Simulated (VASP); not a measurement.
# Li: single point with PBE

Li:

```
CELL_PARAMETERS angstrom
6.12705 0.05698 -0.00066
0.05843 6.13098 0.00060
-3.09195 -3.09160 4.31136
ATOMIC_POSITIONS crystal
Li 0.25026 0.25044 0.00065
Li 0.24989 0.24978 0.49992
Li 0.75002 0.24966 0.49996
Li 0.75030 0.25012 0.00035
Li 0.24991 0.75041 0.49999
Li 0.24999 0.74991 0.99986
Li 0.74957 0.74951 0.99937
Li 0.75007 0.75017 0.49990
```

* Program: VASP 6.6.1
* Task: single point
* Functional: PBE
* Potentials or basis: VASP PAW PBE potentials, release 64 (Li_sv)
* Cutoff: 520 eV
* k mesh: 6 × 6 × 6
* Occupations: gaussian, width 0.2 eV
* Spin: no spin polarisation

The band gap on the k mesh is zero (bands 12 and 13 overlap by 1.02 eV).

Forces on the atoms (eV/Å):
```
Li   0.001 -0.001 -0.001
Li   0.000  0.000  0.001
Li   0.000  0.001  0.000
Li  -0.001  0.000 -0.001
Li   0.000 -0.001  0.001
Li  -0.001  0.001 -0.001
Li   0.001  0.001  0.000
Li   0.000 -0.002  0.001
```

Levels at points of the mesh, in eV from the Fermi level:
```tsv
k point	band 9	band 10	band 11	band 12	band 13	band 14	band 15	band 16
(0.00, 0.00, 0.00)	-3.51	0.03	0.03	0.03	0.03	1.44	1.62	1.68
(0.50, 0.00, 0.00)	-2.40	-2.40	0.49	0.49	0.57	0.57	0.59	0.59
(0.00, 0.50, 0.00)	-2.40	-2.40	0.49	0.49	0.57	0.57	0.59	0.60
(0.50, 0.50, 0.00)	-1.98	-1.98	-0.53	-0.53	-0.53	-0.53	3.44	3.44
(0.00, 0.00, 0.50)	-2.00	-2.00	-0.52	-0.52	-0.52	-0.52	3.42	3.42
(0.50, 0.00, 0.50)	-2.40	-2.40	0.48	0.48	0.57	0.57	0.59	0.60
(0.00, 0.50, 0.50)	-2.40	-2.40	0.49	0.49	0.56	0.57	0.59	0.60
(0.50, 0.50, 0.50)	-2.04	-2.04	-0.48	-0.48	-0.48	-0.48	3.54	3.55
```

Wall time 7.9 min on 1 thread of Intel(R) Xeon(R) 6975P-C (Granite Rapids), on a shared host, peak memory 0.46 GiB.
